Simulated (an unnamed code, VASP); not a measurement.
**Be4Br3F2 in VASP and in the unnamed code**

INCAR

```
  PREC = Accurate
  ENCUT = 520
  EDIFF = 1E-6
  ISMEAR = 0
  SIGMA = 0.1
  LREAL = F
  LASPH = T
  NELM = 60
  ALGO = Normal
  ISIF = 2
  LWAVE = F
  LCHARG = F
  GGA = PE
  NBANDS = 32
```

KPOINTS

```
regular mesh
0
Gamma
  6 6 2
```

POSCAR

```
Be4Br3F2
1.0
    4.6127611200      0.0000000000      0.0000000000
   -2.3063805600      3.9947683100      0.0000000000
    0.0000000000      0.0000000000      8.4591388900
Be Br F
4 3 2
Direct
    0.3333333300      0.6666666700      0.6743585600
    0.6666666700      0.3333333300      0.6743585600
    0.6666666700      0.3333333300      0.3256414400
    0.3333333300      0.6666666700      0.3256414400
    0.5000000000      0.0000000000      0.0000000000
    0.0000000000      0.5000000000      0.0000000000
    0.5000000000      0.5000000000      0.0000000000
    0.3333333300      0.6666666700      0.5000000000
    0.6666666700      0.3333333300      0.5000000000
```

Input for the unnamed code:

```yaml
crystal:
  lattice:
    - [4.61276112, 0.0, 0.0]
    - [-2.30638056, 3.99476831, 0.0]
    - [0.0, 0.0, 8.45913889]
  atoms:
    - { symbol: Be, position: [0.33333333, 0.66666667, 0.67435856] }
    - { symbol: Be, position: [0.66666667, 0.33333333, 0.67435856] }
    - { symbol: Be, position: [0.66666667, 0.33333333, 0.32564144] }
    - { symbol: Be, position: [0.33333333, 0.66666667, 0.32564144] }
    - { symbol: Br, position: [0.5, 0.0, 0.0] }
    - { symbol: Br, position: [0.0, 0.5, 0.0] }
    - { symbol: Br, position: [0.5, 0.5, 0.0] }
    - { symbol: F, position: [0.33333333, 0.66666667, 0.5] }
    - { symbol: F, position: [0.66666667, 0.33333333, 0.5] }
basis:
  ecutwfc: 420
kpoints:
  mp_grid: { grid: [6, 6, 2] }
hamiltonian:
  xc: pbe
scf:
  occupations: { method: gaussian, width: 0.1 }
  lower_state_search: "off"
output:
  forces: true
  stress: true
  eigenvalues: true
```

Alike in both runs: task single point; functional PBE; k mesh 6 × 6 × 2; occupations gaussian, width 0.1 eV; no spin polarisation.

|  | VASP | unnamed code |
| --- | --- | --- |
| version | VASP 6.6.1 | unnamed code |
| potentials or method | VASP PAW PBE potentials, release 64 (Be, Br, F) | scalar-relativistic, plane waves, PAW |
| plane-wave cutoff (eV) | 520 | 420 |
| valence electrons in the cell | 43 | 43 |

The unnamed code gave:

```
gap on the k mesh at the Fermi level (eV)                     : none
pressure (GPa)                                                : 27.3
traceless stress, the component that is largest in VASP (GPa) : -12.24
rms of the force components (eV/Å)                            : 0.214
```

**Question.** Estimate VASP's values.

**Answer.** gap on the k mesh at the Fermi level (eV): none; pressure (GPa): 27.3; traceless stress, the component that is largest in VASP (GPa): -12.23; rms of the force components (eV/Å): 0.221.

Atom by atom the forces differ by 0.007 eV/Å (rms over components). A gap of «none» marks a metal or a gap that the smearing closes.

The k mesh is coarse, so the values compare programs but aren't converged.

Time and hardware:

- unnamed code: 10 s of wall time on 1 thread of an Arm Neoverse N1, started by `dft run input.yaml --threads 1 --pin off --max-ram 2560MiB --backend cpu --events-out ev --progress --plain --runs-dir out`.

Each run was timed once on a host shared with other jobs, which can slow it. A time includes anything else that the run computed. The unnamed code was a development build. These times show the scale of the cost.
